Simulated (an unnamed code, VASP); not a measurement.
NaF in VASP and in the unnamed code

```
Na F
1.0
     3.82899    0.00000    0.00000
    -1.91450    3.31600    0.00000
     0.00000    0.00000    4.50540
Na F
2 2
Direct
  0.33333 0.66667 0.93750
  0.66667 0.33333 0.43750
  0.33333 0.66667 0.43750
  0.66667 0.33333 0.93750
```

Alike in both runs: task single point; functional r2SCAN; k mesh 6 × 6 × 6; no spin polarisation.

|  | VASP | unnamed code |
| --- | --- | --- |
| version | VASP 6.6.1 | unnamed code |
| potentials or method | VASP PAW PBE potentials, release 64 (Na_pv, F) | plane waves, PAW |
| plane-wave cutoff (eV) | 520 | 500 |
| occupations | gaussian, width 0.01 eV | fixed |
| valence electrons in the cell | 28 | 32 |

|  | VASP | unnamed code | unnamed code less VASP |
| --- | --- | --- | --- |
| gap on the k mesh at the Fermi level (eV) | 6.45 | 6.43 | -0.013 |
| pressure (GPa) | 1.0 | 1.4 | +0.38 |
| traceless stress, the component that is largest in VASP (GPa) | -0.15 | 0.16 | +0.310 |

VASP's potentials were made for PBE, not for r2SCAN. VASP's potentials hold 28 valence electrons a cell and the unnamed code's 32, so a difference there can come from the potentials and not from the codes.

How long it took:

|  | VASP | unnamed code |
| --- | --- | --- |
| wall time | not given | 2.1 s |
| run on | 1 core | 2 threads |
| processor | Intel Xeon 6975P-C (Granite Rapids) | Arm Neoverse V2 |
| launch command | `mpirun -np 1 vasp_std > vasp.out` | `dft run input.yaml --threads 2 --pin off --max-ram 2764MiB --backend cpu --events-out ev --progress --plain --runs-dir out` |

Each run was timed once on a shared host, so it is rough. A time includes anything else that the run computed. The unnamed code was a development build. These times show the scale of the cost.
